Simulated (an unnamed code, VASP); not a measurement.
## Two plane-wave programs on Te2Pb

```xyz
3
Lattice="0.0000 3.7324 3.7324 3.7324 0.0000 3.7324 3.7324 3.7324 0.0000" Properties=species:S:1:pos:R:3 pbc="T T T"
Pb    0.0000    0.0000    0.0000
Te    1.8862    1.8662    1.8662
Te    5.5986    5.5986    5.5986
```

Alike in both runs: task single point; functional PBEsol; k mesh 8 × 8 × 8; occupations gaussian, width 0.05 eV; no spin polarisation.

|  | VASP | unnamed code |
| --- | --- | --- |
| version | VASP 6.6.1 | unnamed code |
| potentials or method | VASP PAW PBE potentials, release 64 (Pb_d, Te) | scalar-relativistic, plane waves, PAW |
| plane-wave cutoff (eV) | 520 | 420 |
| valence electrons in the cell | 26 | 46 |

```csv
,VASP,unnamed code,unnamed code less VASP
pressure (GPa),-0.1,-0.1,+0.02
"traceless stress, the component that is largest in VASP (GPa)",-0.13,-0.13,0.000
rms of the force components (eV/Å),0.016,0.016,-0.0001
```

VASP's potentials were made for PBE, not for PBEsol. Atom by atom the forces differ by 0.000 eV/Å (rms over components). VASP's potentials hold 26 valence electrons a cell and the unnamed code's 46, so a difference there can come from the potentials and not from the codes.

Spin-orbit coupling is off throughout.
